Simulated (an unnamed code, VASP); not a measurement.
# Ir in VASP and in the unnamed code

```
CELL_PARAMETERS angstrom
2.73803 0.00000 0.00000
-1.36901 2.37120 0.00000
0.00000 0.00000 24.94240
ATOMIC_POSITIONS crystal
Ir 0.83333 0.16667 0.32285
Ir 0.16667 0.83333 0.41060
Ir 0.50000 0.50000 0.50000
Ir 0.83333 0.16667 0.58940
Ir 0.16667 0.83333 0.67715
```

Alike in both runs: functional PBE; k mesh 15 × 15 × 1; occupations fermi-dirac, width 0.1 eV; no spin polarisation.

The unnamed code relaxed the structure, and its values are those at the end. VASP's run is a single point on that final structure, the one shown.

```csv
,VASP,unnamed code
version,VASP 6.6.1,unnamed code
potentials or method,"VASP PAW PBE potentials, release 64 (Ir)","PAW with the unnamed code's default frozen-core files, scalar-relativistic"
plane-wave cutoff (eV),520,420
valence electrons in the cell,45,85
```

|  | VASP | unnamed code | unnamed code less VASP |
| --- | --- | --- | --- |
| rms of the force components (eV/Å) | 0.009 | 0.002 | -0.0071 |

VASP's potentials hold 45 valence electrons a cell and the unnamed code's 85, so a difference there can come from the potentials and not from the codes. The unnamed code's warnings: stress scf threshold loose.

Neither program's run includes spin-orbit coupling.

Time and hardware:

|  | VASP | unnamed code |
| --- | --- | --- |
| wall time | not given | 17 s |
| run on | 1 core | 2 threads |
| processor | Intel Xeon 6975P-C (Granite Rapids) | AMD EPYC 9R45 (Zen 5) |
| launch command | `mpirun -np 1 vasp_std > vasp.out` | `dft run input.yaml --threads 2 --pin off --max-ram 4096MiB --backend cpu --events-out ev --progress --plain --runs-dir out` |

Each run was timed once on a host shared with other jobs, which can slow it. The unnamed code's time covers its whole relaxation, of 5 steps. The unnamed code was a development build. These times show the scale of the cost.
